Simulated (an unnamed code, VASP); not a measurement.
Two plane-wave programs on B

The input INCAR:

```
ALGO     = Normal         # electronic algorithm
EDIFF    = 1E-7           # SCF threshold, eV
EDIFFG   = -0.01          # ionic threshold
ENCUT    = 600            # plane-wave cutoff, eV
GGA      = PS             # functional
IBRION   = 2              # ionic algorithm
ISIF     = 3              # what is computed and relaxed
ISMEAR   = 0              # smearing method
LASPH    = T              # aspherical terms in the spheres
LCHARG   = F              # write CHGCAR
LREAL    = F              # projectors in reciprocal space
LWAVE    = F              # write WAVECAR
NELM     = 100            # most SCF steps
NSW      = 100            # ionic steps
PREC     = Accurate       # precision mode
SIGMA    = 0.1            # smearing width, eV
```

KPOINTS

```
k-points
0
Gamma
  33 33 24
```

The input POSCAR:

```
B
1.0
    1.8349983165      0.0000000000      0.0000000000
   -0.9174991582      1.5891551580      0.0000000000
    0.0000000000      0.0000000000      2.2004962438
B
1
Direct
    0.0000000000      0.0000000000      0.0000000000
```

Input for the unnamed code:

```yaml
crystal:
  lattice:
    - [1.8349983165, 0.0, 0.0]
    - [-0.9174991582, 1.589155158, 0.0]
    - [0.0, 0.0, 2.2004962438]
  atoms:
    - { symbol: B, position: [0.0, 0.0, 0.0] }
basis:
  ecutwfc: 420
kpoints:
  mp_grid: { grid: [33, 33, 24] }
hamiltonian:
  xc: pbesol
scf:
  occupations: { method: gaussian, width: 0.1 }
output:
  forces: true
  stress: true
  eigenvalues: true
relax:
  adjacent_minimum: "off"
  f_tol: 0.01
  max_steps: 80
  cell: { stress_tol: 0.05 }
```

Alike in both runs: task relaxation of cell and atoms; functional PBEsol; k mesh 33 × 33 × 24; occupations gaussian, width 0.1 eV; no spin polarisation.

|  | VASP | unnamed code |
| --- | --- | --- |
| version | VASP 6.6.1 | unnamed code |
| potentials or method | VASP PAW PBE potentials, release 64 (B), cutoff 600 eV | scalar-relativistic, plane waves, PAW |
| valence electrons in the cell | 3 | 3 |

```csv
,VASP,unnamed code,unnamed code less VASP
"gap on the k mesh at the Fermi level, each at its own relaxed structure (eV)",none,none,-
relaxed volume (Å³/atom),8.39,8.99,+0.596
relaxed cell length with the largest relative difference (Å),3.320,3.560,+0.2401
```

VASP's potentials were made for PBE, not for PBEsol. A gap of «none» marks a metal or a gap that the smearing closes. One of these differences is far larger than is usual between the two programs; its cause wasn't traced.

Noted on VASP's run: the volume moved by over 15 %.
